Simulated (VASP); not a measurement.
B: relaxation of cell and atoms with PBE

Crystal: B.

```
B
1.0
     1.78213   -2.30843    0.00000
     1.78213    2.30843    0.00000
    -0.62028    0.00000    5.23242
B
6
Direct
  0.96667 0.96667 0.83918
  0.56391 0.16387 0.34523
  0.43609 0.83613 0.65477
  0.16387 0.56391 0.34523
  0.03333 0.03333 0.16082
  0.83613 0.43609 0.65477
```

* Program: VASP 6.6.1
* Task: relaxation of cell and atoms
* Functional: PBE
* Potentials or basis: VASP PAW PBE potentials, release 64 (B)
* Cutoff: 600 eV
* k mesh: 14 × 14 × 8
* Occupations: gaussian, width 0.1 eV
* Spin: no spin polarisation
* Dipole correction: no
* Further INCAR settings: ALGO = Normal; EDIFF = 1e-06; IBRION = 2; EDIFFG = -0.01; NSW = 100; ISIF = 3

```json
{
  "Relaxed volume": "7.17 Å³/atom",
  "Relaxed cell": "a = 2.920 Å, b = 2.920 Å, c = 5.264 Å, α = 93.94°, β = 93.94°, γ = 105.36°",
  "Space group after relaxing (to 0.1 Å)": "C2/m (No. 12)",
  "Energy gained by relaxing": "0.4 meV/atom",
  "Ionic steps": "11",
  "Pressure after relaxing": "0.0 GPa",
  "Largest force after relaxing": "0.004 eV/Å",
  "Band gap on the k mesh": "zero (bands 9 and 10 overlap by 5.01 eV)"
}
```

Forces in eV/Å, atoms in the order of the input:
```
B   -0.004  0.000  0.000
B    0.001  0.000  0.004
B   -0.001  0.000 -0.004
B    0.001  0.000  0.004
B    0.004  0.000  0.000
B   -0.001  0.000 -0.004
```

Stress tensor (GPa, compression positive):
```
0.04 0.00 0.06
0.00 0.00 0.00
0.06 0.00 0.05
```

Step by step:
```tsv
step	energy change (eV)	largest force (eV/Å)	pressure (GPa)	volume (Å³)
1	0.0000	0.0181	-0.09	43.05
2	-0.0016	0.0403	0.01	43.03
3	-0.0018	0.0581	0.06	43.01
4	-0.0023	0.0258	-0.05	43.03
5	-0.0023	0.0357	-0.08	43.03
6	-0.0025	0.0229	0.01	43.01
7	-0.0025	0.0198	0.00	43.01
8	-0.0025	0.0245	0.01	43.00
9	-0.0025	0.0245	0.01	43.00
10	-0.0026	0.0125	0.02	43.00
11	-0.0026	0.0042	0.03	43.00
```

Final structure:
```
CELL_PARAMETERS angstrom
1.77024 -2.32213 0.00338
1.77024 2.32213 0.00338
-0.60619 0.00000 5.22906
ATOMIC_POSITIONS crystal
B 0.96615 0.96615 0.83937
B 0.56432 0.16624 0.34459
B 0.43568 0.83376 0.65541
B 0.16624 0.56432 0.34459
B 0.03385 0.03385 0.16063
B 0.83376 0.43568 0.65541
```

Levels at points of the mesh, in eV from the Fermi level:
| k point | band 6 | band 7 | band 8 | band 9 | band 10 | band 11 | band 12 | band 13 |
| --- | --- | --- | --- | --- | --- | --- | --- | --- |
| (0.00, 0.00, 0.00) | -2.09 | -1.93 | -1.52 | 2.67 | 3.22 | 4.42 | 4.85 | 5.13 |
| (0.50, 0.00, 0.00) | -5.45 | -3.77 | -2.04 | 0.62 | 2.77 | 2.81 | 5.67 | 5.92 |
| (0.50, 0.50, 0.00) | -5.47 | -5.25 | -3.93 | -3.28 | -2.29 | 2.52 | 3.44 | 8.07 |
| (0.00, 0.00, 0.50) | -4.18 | -2.32 | -1.10 | 2.11 | 3.33 | 3.58 | 5.13 | 5.20 |
| (0.50, 0.00, 0.50) | -3.60 | -3.55 | -2.73 | -1.19 | 2.07 | 2.63 | 3.87 | 6.73 |
| (0.50, 0.50, 0.50) | -6.09 | -3.88 | -3.40 | -3.22 | -1.51 | 3.19 | 4.60 | 4.75 |

Wall time 10 min on 1 thread of Intel(R) Xeon(R) Platinum 8488C (Sapphire Rapids) (shared host), peak memory 0.33 GiB.
